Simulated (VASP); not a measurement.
Hf2ZrC3: single point with PBE

The system is Hf2ZrC3.

```
CELL_PARAMETERS angstrom
3.26210 0.00000 0.00000
-1.63105 2.82506 0.00000
0.00000 0.00000 8.49465
ATOMIC_POSITIONS crystal
Zr 0.00000 0.00000 0.97792
Hf 0.33333 0.66667 0.65538
Hf 0.33333 0.66667 0.28844
C 0.66667 0.33333 0.12345
C 0.66667 0.33333 0.48070
C 0.00000 0.00000 0.47412
```

The cell was generated, and may not be a known phase.

```json
{
 "Program": "VASP 6.6.1",
 "Task": "single point",
 "Functional": "PBE",
 "Potentials or basis": "VASP PAW PBE potentials, release 64 (Zr_sv, Hf_pv, C)",
 "Cutoff": "600 eV",
 "k mesh": "5 × 5 × 3",
 "Occupations": "gaussian, width 0.2 eV",
 "Spin": "no spin polarisation",
 "Dipole correction": "no",
 "Further INCAR settings": "ALGO = Normal; EDIFF = 1e-06; NBANDS = 31"
}
```

```yaml
Pressure: -0.7 GPa
Largest_force: 0.095 eV/Å
Band_gap_on_the_k_mesh: zero (bands 22 and 23 overlap by 0.85 eV)
```

Forces in eV/Å, atoms in the order of the input:
```
Zr   0.000  0.000 -0.013
Hf   0.000  0.000 -0.095
Hf   0.000  0.000  0.053
C    0.000  0.000  0.065
C    0.000  0.000 -0.012
C    0.000  0.000  0.002
```

Stress tensor (GPa, compression positive):
```
-0.76  0.00  0.00
 0.00 -0.76  0.00
 0.00  0.00 -0.64
```

Levels at points of the mesh, in eV from the Fermi level:
| k point | band 20 | band 21 | band 22 | band 23 | band 24 | band 25 |
| --- | --- | --- | --- | --- | --- | --- |
| (0.00, 0.00, 0.00) | -2.40 | -0.77 | -0.77 | -0.43 | 0.94 | 0.94 |

It took 32 s on 1 thread of Intel Xeon 8481C, with other jobs on the host, peak memory 0.24 GiB.

Caveat: the k points lie up to 0.44 Å⁻¹ apart, too coarse for converged energies and pressures of a metal; spin-orbit coupling is left out, which moves the levels of the heavy elements.
